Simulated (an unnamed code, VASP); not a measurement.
# Two plane-wave programs on TaSi2

INCAR

```
PREC = Accurate
ENCUT = 520
EDIFF = 1E-6
ISMEAR = 0
SIGMA = 0.15
LREAL = Auto
LASPH = T
NELM = 80
ALGO = Normal
ISIF = 2
LWAVE = F
LCHARG = F
GGA = PS
NBANDS = 72
```

KPOINTS

```
regular mesh
0
Gamma
  9 9 3
```

The input POSCAR:

```
TaSi2
1.0
   -4.7609902395      0.0000000000      0.0000000000
   -2.3804951198     -4.1231384946      0.0000000000
    0.0000000000      0.0000000000     16.1122860716
Ta Si
6 12
Direct
    0.5000000000      0.0000000000      0.2034516706
    0.5000000000      0.0000000000      0.6103550117
    0.0000000000      0.5000000000      0.0678172235
    0.0000000000      0.5000000000      0.4747205647
    0.5000000000      0.5000000000      0.7459894587
    0.5000000000      0.5000000000      0.3390861176
    0.1592827539      0.6814344921      0.2034516706
    0.1592827539      0.6814344921      0.6103550117
    0.3185655079      0.8407172461      0.0678172235
    0.3185655079      0.8407172461      0.4747205647
    0.1592827539      0.1592827539      0.7459894587
    0.1592827539      0.1592827539      0.3390861176
    0.8407172461      0.3185655079      0.2034516706
    0.8407172461      0.3185655079      0.6103550117
    0.6814344921      0.1592827539      0.0678172235
    0.6814344921      0.1592827539      0.4747205647
    0.8407172461      0.8407172461      0.7459894587
    0.8407172461      0.8407172461      0.3390861176
```

Input for the unnamed code:

```yaml
crystal:
  lattice:
    - [-4.7609902395, 0.0, 0.0]
    - [-2.3804951198, -4.1231384946, 0.0]
    - [0.0, 0.0, 16.1122860716]
  atoms:
    - { symbol: Ta, position: [0.5, 0.0, 0.2034516706] }
    - { symbol: Ta, position: [0.5, 0.0, 0.6103550117] }
    - { symbol: Ta, position: [0.0, 0.5, 0.0678172235] }
    - { symbol: Ta, position: [0.0, 0.5, 0.4747205647] }
    - { symbol: Ta, position: [0.5, 0.5, 0.7459894587] }
    - { symbol: Ta, position: [0.5, 0.5, 0.3390861176] }
    - { symbol: Si, position: [0.1592827539, 0.6814344921, 0.2034516706] }
    - { symbol: Si, position: [0.1592827539, 0.6814344921, 0.6103550117] }
    - { symbol: Si, position: [0.3185655079, 0.8407172461, 0.0678172235] }
    - { symbol: Si, position: [0.3185655079, 0.8407172461, 0.4747205647] }
    - { symbol: Si, position: [0.1592827539, 0.1592827539, 0.7459894587] }
    - { symbol: Si, position: [0.1592827539, 0.1592827539, 0.3390861176] }
    - { symbol: Si, position: [0.8407172461, 0.3185655079, 0.2034516706] }
    - { symbol: Si, position: [0.8407172461, 0.3185655079, 0.6103550117] }
    - { symbol: Si, position: [0.6814344921, 0.1592827539, 0.0678172235] }
    - { symbol: Si, position: [0.6814344921, 0.1592827539, 0.4747205647] }
    - { symbol: Si, position: [0.8407172461, 0.8407172461, 0.7459894587] }
    - { symbol: Si, position: [0.8407172461, 0.8407172461, 0.3390861176] }
basis:
  ecutwfc: 420
kpoints:
  mp_grid: { grid: [9, 9, 3] }
hamiltonian:
  xc: pbesol
scf:
  occupations: { method: gaussian, width: 0.15 }
output:
  forces: true
  stress: true
  eigenvalues: true
```

Alike in both runs: task single point; functional PBEsol; k mesh 9 × 9 × 3; occupations gaussian, width 0.15 eV; no spin polarisation.

```csv
,VASP,unnamed code
version,VASP 6.6.1,unnamed code
potentials or method,"VASP PAW PBE potentials, release 64 (Ta_pv, Si)","scalar-relativistic, plane waves, PAW"
plane-wave cutoff (eV),520,420
valence electrons in the cell,114,126
```

The unnamed code gave:

```
gap on the k mesh at the Fermi level (eV)                     : none
pressure (GPa)                                                : -3.4
traceless stress, the component that is largest in VASP (GPa) : 2.74
rms of the force components (eV/Å)                            : 0.331
```

Task: Estimate VASP's values.

Result: gap on the k mesh at the Fermi level (eV): none; pressure (GPa): -3.1; traceless stress, the component that is largest in VASP (GPa): 2.76; rms of the force components (eV/Å): 0.331.

VASP's potentials were made for PBE, not for PBEsol. Atom by atom the forces differ by 0.005 eV/Å (rms over components). A gap of «none» marks a metal or a gap that the smearing closes. With one functional, cell and mesh, what is left measures potentials, basis and numerics. VASP's potentials hold 114 valence electrons a cell and the unnamed code's 126, so a difference there can come from the potentials and not from the codes.

Neither program's run includes spin-orbit coupling.

Run times:

|  | unnamed code | VASP |
| --- | --- | --- |
| wall time | 43 s | not given |
| run on | 2 threads | 1 core |
| processor | Intel Xeon Platinum 8559C (Emerald Rapids) | Intel Xeon 8259CL |
| launch command | `dft run input.yaml --threads 2 --pin off --max-ram 5120MiB --backend cpu --events-out ev --progress --plain --runs-dir out` | `mpirun -np 1 vasp_std > vasp.out` |

Each run was timed once on a shared host, so it is rough. A time includes anything else that the run computed. The unnamed code was a development build.
